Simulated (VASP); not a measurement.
**MgF2: single point with PBE**

The system is MgF2.

```
CELL_PARAMETERS angstrom
4.69760 0.00000 0.00000
0.00000 4.69760 0.00000
0.00000 0.00000 3.09307
ATOMIC_POSITIONS crystal
Mg 0.00000 0.00000 0.00000
Mg 0.50000 0.50000 0.50000
F 0.30356 0.30356 0.00000
F 0.19644 0.80356 0.50000
F 0.69644 0.69644 0.00000
F 0.80356 0.19644 0.50000
```

```
Program             : VASP 6.6.1
Task                : single point
Functional          : PBE
Potentials or basis : VASP PAW PBE potentials, release 64 (Mg_sv, F)
Cutoff              : 840 eV
k mesh              : 6 × 6 × 8
Occupations         : fermi-dirac, width 0.02 eV
Spin                : no spin polarisation
```

```
Pressure               : 0.0 GPa
Largest force          : 0.008 eV/Å
Band gap on the k mesh : 6.82 eV
```

Forces in eV/Å, atoms in the order of the input:
```
Mg   0.000  0.000  0.000
Mg   0.000  0.000  0.000
F   -0.006 -0.006  0.000
F    0.006 -0.006  0.000
F    0.006  0.006  0.000
F   -0.006  0.006  0.000
```

Stress tensor (GPa, compression positive):
```
-0.04  0.00  0.00
 0.00 -0.04  0.00
 0.00  0.00  0.10
```

Levels at points of the mesh, in eV from the valence-band top:
```
           k point  band 21  band 22  band 23  band 24  band 25  band 26  band 27  band 28
(0.00, 0.00, 0.00)    -0.72    -0.31    -0.31     0.00     6.82    11.98    11.98    13.47
(0.50, 0.00, 0.00)    -0.94    -0.94    -0.36    -0.36     9.18     9.18    13.21    13.21
(0.50, 0.50, 0.00)    -0.90    -0.90    -0.72    -0.72    10.78    10.78    11.01    11.01
(0.00, 0.00, 0.50)    -1.06    -1.06    -0.80    -0.80    11.49    11.49    14.67    14.67
(0.50, 0.00, 0.50)    -0.70    -0.70    -0.62    -0.62    12.43    12.43    13.04    13.04
(0.50, 0.50, 0.50)    -0.57    -0.57    -0.46    -0.46    12.86    12.86    13.09    13.09
```

It took 2.3 min on 1 thread of Intel(R) Xeon(R) Platinum 8375C CPU @ 2.90GHz (Ice Lake) (shared host), peak memory 0.36 GiB.

A k mesh can miss the band edges. Expect the measured gap to be larger: semilocal functionals such as PBE lack the derivative discontinuity.
